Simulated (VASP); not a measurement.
# H10SO4 in VASP: a series of runs

Runs on H10SO4. Level: PBE+D3(BJ). Tasks: single point, molecular dynamics.

All numbers are computed with VASP 6.6.1; they aren't measurements. Logs are shortened: lines on timing, memory, paths and dates and some standing lists are left out, and cuts for length are marked.

**1. The cell of the first run**

The cell holds a disordered packing, 15 atoms: a = 5.241 Å, b = 5.241 Å, c = 5.241 Å, α = 90.00°, β = 90.00°, γ = 90.00°.

**2. Single point, PBE+D3(BJ)**

File INCAR:

```
SYSTEM = H10SO4
PREC = Accurate
ENCUT = 520
EDIFF = 1E-6
ISMEAR = -1
SIGMA = 0.05
LREAL = Auto
LASPH = .TRUE.
NELM = 100
ALGO = Normal
ISIF = 2
LWAVE = .FALSE.
LCHARG = .FALSE.
GGA = PE
IVDW = 12
NBANDS = 33
```

File KPOINTS:

```
regular mesh
0
G
  1 1 1
  0 0 0
```

File POSCAR:

```
H10SO4
1.0
    5.2414830000      0.0000000000      0.0000000000
    0.0000000000      5.2414830000      0.0000000000
    0.0000000000      0.0000000000      5.2414830000
O H S
4 10 1
Direct
    0.1334251354      0.1751851234      0.1713718867
    0.9513755848      0.7171779138      0.4852689592
    0.7576706275      0.0314653239      0.8508812775
    0.5039599238      0.8257114366      0.2133063462
    0.2294774255      0.2871507601      0.0553422935
    0.2577242220      0.0353207861      0.2056305501
    0.8181212722      0.7794823207      0.3659109236
    0.8640328618      0.5642532630      0.5502051826
    0.8366452294     -0.0781606174      0.7166416002
    0.9024545615      0.0832607851      0.9652524309
    0.5915175685      0.8893170101      0.0524284674
    0.4347067097      0.6593066557      0.1678455928
    0.3128802134      0.6556687615      0.6547986064
    0.3424280048      0.2959577782      0.5864001101
    0.4629619597      0.4632555992      0.7407486726
```

Potentials or basis: VASP PAW PBE potentials, release 64 (O, H, S).

On the command line:

```console
> cat potpaw_PBE.64/O/POTCAR potpaw_PBE.64/H/POTCAR potpaw_PBE.64/S/POTCAR > POTCAR
> mpirun -np 1 vasp_gam > vasp.out
```

OUTCAR:

```text
SYSTEM = H10SO4
   PREC = Accurate
   ENCUT = 520
   EDIFF = 1E-6
   ISMEAR = -1
   LREAL = Auto
   LASPH = .TRUE.
   NELM = 100
   ISIF = 2
   GGA = PE
   IVDW = 12
 IVDW          = 12

 ion  position               nearest neighbor table
   1  0.133  0.175  0.171-   5 0.98   6 1.00
   2  0.951  0.717  0.485-   8 0.98   7 0.99
   3  0.758  0.031  0.851-   9 1.00  10 1.00
   4  0.504  0.826  0.213-  12 0.97  11 1.02
   5  0.229  0.287  0.055-   1 0.98
   6  0.258  0.035  0.206-   1 1.00
   7  0.818  0.779  0.366-   2 0.99
   8  0.864  0.564  0.550-   2 0.98
   9  0.837  0.922  0.717-   3 1.00
  10  0.902  0.083  0.965-   3 1.00
  11  0.592  0.889  0.052-   4 1.02
  12  0.435  0.659  0.168-   4 0.97
  13  0.313  0.656  0.655-  15 1.36
  14  0.342  0.296  0.586-  15 1.35
  15  0.463  0.463  0.741-  14 1.35  13 1.36

  LATTYP: Found a simple cubic cell.
 ALAT       =     5.2414830000

  Lattice vectors:

 A1 = (   5.2414830000,   0.0000000000,   0.0000000000)
 A2 = (   0.0000000000,   5.2414830000,   0.0000000000)
 A3 = (   0.0000000000,   0.0000000000,   5.2414830000)

Analysis of symmetry for initial positions (statically):
=====================================================================
 Subroutine PRICEL returns:
 Original cell was already a primitive cell.

 Routine SETGRP: Setting up the symmetry group for a
 simple cubic supercell.

 Subroutine GETGRP returns: Found  1 space group operations
 (whereof  1 operations were pure point group operations)
 out of a pool of 48 trial point group operations.

The static configuration has the point symmetry C_1 .

Analysis of symmetry for dynamics (positions and initial velocities):
=====================================================================
 Subroutine PRICEL returns:
 Original cell was already a primitive cell.

 Routine SETGRP: Setting up the symmetry group for a
 simple cubic supercell.

 Subroutine GETGRP returns: Found  1 space group operations
 (whereof  1 operations were pure point group operations)
 out of a pool of 48 trial point group operations.

The dynamic configuration has the point symmetry C_1 .

 Subroutine INISYM returns: Found  1 space group operations
 (whereof  1 operations are pure point group operations),
 and found     1 'primitive' translations

----------------------------------------------------------------------------------------

                                     Primitive cell

  volume of cell :     144.0000

  direct lattice vectors                    reciprocal lattice vectors
     5.241483000  0.000000000  0.000000000     0.190785699  0.000000000  0.000000000
     0.000000000  5.241483000  0.000000000     0.000000000  0.190785699  0.000000000
     0.000000000  0.000000000  5.241483000     0.000000000  0.000000000  0.190785699

  length of vectors
     5.241483000  5.241483000  5.241483000     0.190785699  0.190785699  0.190785699

  position of ions in fractional coordinates (direct lattice)
     0.133425135  0.175185123  0.171371887
     0.951375585  0.717177914  0.485268959
     0.757670627  0.031465324  0.850881278
     0.503959924  0.825711437  0.213306346
     0.229477426  0.287150760  0.055342293
     0.257724222  0.035320786  0.205630550
     0.818121272  0.779482321  0.365910924
     0.864032862  0.564253263  0.550205183
     0.836645229  0.921839383  0.716641600
     0.902454562  0.083260785  0.965252431
     0.591517569  0.889317010  0.052428467
     0.434706710  0.659306656  0.167845593
     0.312880213  0.655668762  0.654798606
     0.342428005  0.295957778  0.586400110
     0.462961960  0.463255599  0.740748673

  ion indices of the primitive-cell ions
   primitive index   ion index
                 1           1
                 2           2
                 3           3
                 4           4
                 5           5
                 6           6
                 7           7
                 8           8
                 9           9
                10          10
                11          11
                12          12
                13          13
                14          14
                15          15

----------------------------------------------------------------------------------------

 KPOINTS: regular mesh

Automatic generation of k-mesh.
 Grid dimensions read from file:
 generate k-points for:    1    1    1

 Generating k-lattice:

  Cartesian coordinates                     Fractional coordinates (reciprocal lattice)
     0.190785699  0.000000000  0.000000000     1.000000000  0.000000000  0.000000000
     0.000000000  0.190785699  0.000000000     0.000000000  1.000000000  0.000000000
     0.000000000  0.000000000  0.190785699     0.000000000  0.000000000  1.000000000

  Length of vectors
     0.190785699  0.190785699  0.190785699

  Shift w.r.t. Gamma in fractional coordinates (k-lattice)
     0.000000000  0.000000000  0.000000000

 Subroutine IBZKPT returns following result:
 ===========================================

 Found      1 irreducible k-points:

 Following reciprocal coordinates:
            Coordinates               Weight
  0.000000  0.000000  0.000000      1.000000
   k-points           NKPTS =      1   k-points in BZ     NKDIM =      1   number of bands    NBANDS=     33
   number of dos      NEDOS =    301   number of ions     NIONS =     15
   total plane-waves  NPLWV =  64000
   dimension x,y,z NGX =    40 NGY =   40 NGZ =   40
   dimension x,y,z NGXF=    80 NGYF=   80 NGZF=   80
   ions per type =               4  10   1
   NGX,Y,Z   is equivalent  to a cutoff of  12.69, 12.69, 12.69 a.u.
   NGXF,Y,Z  is equivalent  to a cutoff of  25.37, 25.37, 25.37 a.u.
 SYSTEM =  H10SO4
   PREC   = accura    normal or accurate (medium, high low for compatibility)
   ISTART =      0    job   : 0-new  1-cont  2-samecut
   ICHARG =      2    charge: 1-file 2-atom 10-const
   ISPIN  =      1    spin polarized calculation?
   LNONCOLLINEAR =      F non collinear calculations
   LSORBIT =      F    spin-orbit coupling
   LASPH  =      T    aspherical Exc in radial PAW
   ENCUT  =  520.0 eV  38.22 Ry    6.18 a.u.   9.75  9.75  9.75*2*pi/ulx,y,z
   NELM   =    100;   NELMIN=  2; NELMDL= -5     # of ELM steps
   EDIFF  = 0.1E-05   stopping-criterion for ELM
   LREAL  =      T    real-space projection
   EDIFFG = 0.1E-04   stopping-criterion for IOM
   NSW    =      0    number of steps for IOM
   IBRION =     -1    ionic relax: 0-MD 1-quasi-New 2-CG
   NFREE  =      0    steps in history (QN), initial steepest desc. (CG)
   ISIF   =      2    stress and relaxation
   ISYM   =      2    0-nonsym 1-usesym 2-fastsym
   POTIM  = 0.5000    time-step for ionic-motion
   TEBEG  =    0.0;   TEEND  =   0.0 temperature during run
   PSTRESS=    0.0 pullay stress
   NELECT =      40.0000    total number of electrons
   NUPDOWN=      -1.0000    fix difference up-down
   EMIN   =  10.00;   EMAX   =-10.00  energy-range for DOS
   EFERMI =   0.00;   METHOD = LEGACY
   ISMEAR =    -1;   SIGMA  =   0.05  broadening in eV -4-tet -1-fermi 0-gaus
   EFERMI_NEDOS =   21; number of points for ismear=-14 and -15
   IALGO  =     38    algorithm
   IMIX   =      4    mixing-type and parameters
     AMIX     =   0.40;   BMIX     =  1.00
     AMIX_MAG =   1.60;   BMIX_MAG =  1.00
  volume/ion in A,a.u.               =       9.60        64.78
  Fermi-wavevector in a.u.,A,eV,Ry     =   1.068171  2.018550 15.524092  1.140989
  Thomas-Fermi vector in A             =   2.203810
   LORBIT       =      0    0 simple, 1 ext, 2 COOP (PROOUT), +10 PAW based schemes
   GGA     = PE    functional components
   LHFCALC =     F    Hartree Fock is set to
   AEXX    =    0.0000 exact exchange contribution
   IVDW    =    12    specifies the selected vdW correction
   LEPSILON=     F    determine dielectric tensor
   LRPA    =     F    only Hartree local field effects (RPA)
 non-spin polarized calculation
  energy-cutoff  :      520.00
  volume of cell :      144.00
 maximum number of plane-waves:      1944
 NGX is ok and might be reduce to    40
   NGX = 19   NGY = 19   NGZ = 19

 number of electron      40.0000004 magnetization

 Free energy of the ion-electron system (eV)
  ---------------------------------------------------
  ext. energy  EPLUGINS =         0.00000000
  ---------------------------------------------------
  free energy    TOTEN  =       -69.43811104 eV

  energy without entropy =      -69.43811104  energy(sigma->0) =      -69.43811104

 E-fermi :  -0.9022     XC(G=0):  -7.4144

 val. band max:       -2.1548115792   @ k =   0.0000   0.0000   0.0000
 cond. band min:       2.4208740886   @ k =   0.0000   0.0000   0.0000
 fundamental gap:      4.5756856677
 Fermi energy:        -0.9021743439

 k-point     1 :       0.0000    0.0000    0.0000
  band No.  band energies     occupation
      1     -21.5884      2.00000
      2     -20.9656      2.00000
      3     -20.6759      2.00000
      4     -20.4202      2.00000
      5     -14.2792      2.00000
      6      -9.1652      2.00000
[... 24 lines left out ...]
     31       9.8150      0.00000
     32      10.0136      0.00000
 [bands above 32 left out]

------------------------ aborting loop because EDIFF is reached ----------------------------------------

 Edisp (eV)   -0.73496

 E8    (eV) :    -0.1712

  FORCE on cell =-STRESS in cart. coord.  units (eV):
  Direction    XX          YY          ZZ          XY          YZ          ZX
  --------------------------------------------------------------------------------------
  -------------------------------------------------------------------------------------
  Total       0.41438     2.19474     1.69258    -0.36406    -0.45230    -0.54556
  in kB       4.61052    24.41917    18.83204    -4.05059    -5.03242    -6.07003
  external pressure =       15.95 kB  Pullay stress =        0.00 kB

 VOLUME and BASIS-vectors are now :
 -----------------------------------------------------------------------------
  energy-cutoff  :      520.00
  volume of cell :      144.00
      direct lattice vectors                 reciprocal lattice vectors
     5.241483000  0.000000000  0.000000000     0.190785699  0.000000000  0.000000000
     0.000000000  5.241483000  0.000000000     0.000000000  0.190785699  0.000000000
     0.000000000  0.000000000  5.241483000     0.000000000  0.000000000  0.190785699

 POSITION                                       TOTAL-FORCE (eV/Angst)
 -----------------------------------------------------------------------------------
      0.69935      0.91823      0.89824         0.018477      0.106401      0.101116
      4.98662      3.75908      2.54353        -0.231021      0.010681     -0.002696
      3.97132      0.16492      4.45988         0.095336     -0.046478     -0.024464
      2.64150      4.32795      1.11804        -0.018511     -0.067288      0.093999
      1.20280      1.50510      0.29008         0.033692      0.146972     -0.125012
      1.35086      0.18513      1.07781        -0.009479     -0.138975      0.030206
      4.28817      4.08564      1.91792        -0.012051     -0.013905      0.014100
      4.52881      2.95752      2.88389         0.123259     -0.002049      0.033425
      4.38526      4.83181      3.75626        -0.000539     -0.019517      0.001846
      4.73020      0.43641      5.05935        -0.034612      0.055580      0.048197
      3.10043      4.66134      0.27480         0.163920      0.116083     -0.156667
      2.27851      3.45574      0.87976        -0.044695     -0.074334      0.042305
      1.63996      3.43668      3.43212         0.055134     -0.080696     -0.011587
      1.79483      1.55126      3.07361         0.046285      0.043201      0.007828
      2.42661      2.42815      3.88262        -0.185194     -0.035677     -0.052596
 -----------------------------------------------------------------------------------
    total drift:                               -0.006295      0.000220     -0.002213

  FREE ENERGIE OF THE ION-ELECTRON SYSTEM (eV)
  ---------------------------------------------------
  free  energy   TOTEN  =       -70.1730696348 eV

  energy  without entropy=      -70.1730696348  energy(sigma->0) =      -70.17306963
```

It took 18 s on 1 thread of Intel Xeon 8259CL, shared host; peak memory 0.24 GiB.

What came out:

- Free energy: -70.1731 eV
- Pressure: 1.6 GPa
- Largest force: 0.255 eV/Å
- Dispersion energy per atom: -0.049 eV

Forces in eV/Å, atoms in the order of the input:
```
O    0.018  0.106  0.101
O   -0.231  0.011 -0.003
O    0.095 -0.046 -0.024
O   -0.019 -0.067  0.094
H    0.034  0.147 -0.125
H   -0.009 -0.139  0.030
H   -0.012 -0.014  0.014
H    0.123 -0.002  0.033
H   -0.001 -0.020  0.002
H   -0.035  0.056  0.048
H    0.164  0.116 -0.157
H   -0.045 -0.074  0.042
H    0.055 -0.081 -0.012
H    0.046  0.043  0.008
S   -0.185 -0.036 -0.053
```

Stress tensor (GPa, compression positive):
```
 0.46 -0.41 -0.61
-0.41  2.44 -0.50
-0.61 -0.50  1.88
```

Levels at points of the mesh, in eV from the Fermi level:
```csv
k point,band 18,band 19,band 20,band 21,band 22,band 23
"(0.00, 0.00, 0.00)",-2.06,-1.93,-1.25,3.32,5.34,5.73
```

Caveat: the k points lie up to 1.20 Å⁻¹ apart.

[end of part 1 of 2]
